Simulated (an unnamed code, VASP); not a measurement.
# One calculation of Si8NO14, two programs

```
Si O N
1.0
    -4.16930   -4.16930    0.00000
     4.16930   -4.16930    0.00000
     0.00000    0.00000    5.33040
Si O N
8 14 1
Direct
  0.50000 0.49926 0.99957
  0.00000 0.51310 0.25000
  0.50000 0.49926 0.50043
  0.00000 0.46621 0.75000
  0.00000 0.01309 0.00492
  0.50000 0.99208 0.25000
  0.00000 0.01309 0.49508
  0.50000 0.99683 0.75000
  0.19302 0.51045 0.99835
  0.00000 0.20481 0.25000
  0.80698 0.51045 0.99835
  0.00000 0.81402 0.25000
  0.19302 0.51045 0.50165
  0.80698 0.51045 0.50165
  0.69348 0.99236 0.00110
  0.50000 0.68956 0.25000
  0.30652 0.99236 0.00110
  0.50000 0.30305 0.25000
  0.69348 0.99236 0.49890
  0.50000 0.69205 0.75000
  0.30652 0.99236 0.49890
  0.50000 0.30400 0.75000
  0.00000 0.18083 0.75000
```

Alike in both runs: functional LDA; k mesh 2 × 2 × 2; occupations gaussian, width 0.05 eV; collinear spin.

The unnamed code relaxed the structure, and its values are those at the end. VASP's run is a single point on that final structure, the one shown.

```csv
,VASP,unnamed code
version,VASP 6.6.1,unnamed code
potentials or method,"VASP PAW LDA potentials, release 64 (Si, O, N)","scalar-relativistic, plane waves, PAW"
plane-wave cutoff (eV),520,420
valence electrons in the cell,121,121
```

|  | VASP | unnamed code | unnamed code less VASP |
| --- | --- | --- | --- |
| rms of the force components (eV/Å) | 0.019 | 0.003 | -0.0156 |
| net moment per atom (μB) | 0.00 | 0.00 | 0.000 |

The unnamed code warns that its potentials were made for another functional, while VASP's fit it. LDA's correlation is that of Perdew and Zunger in VASP and of Perdew and Wang (1992) in the unnamed code. The unnamed code's warnings: filled band counts differ across k points, seeded moment not kept.

The k mesh is coarse, so the values compare programs but aren't converged.

Time and hardware:

- unnamed code: 40 s of wall time on 2 threads of an Intel Xeon Platinum 8259CL (Skylake/Cascade Lake), started by `dft run input.yaml --threads 2 --pin off --max-ram 5120MiB --backend cpu --events-out ev --progress --plain --runs-dir out`.

Each time is that of a single run on a shared host, so it is rough. The unnamed code's time covers its whole relaxation, of 7 steps. The unnamed code was a development build.
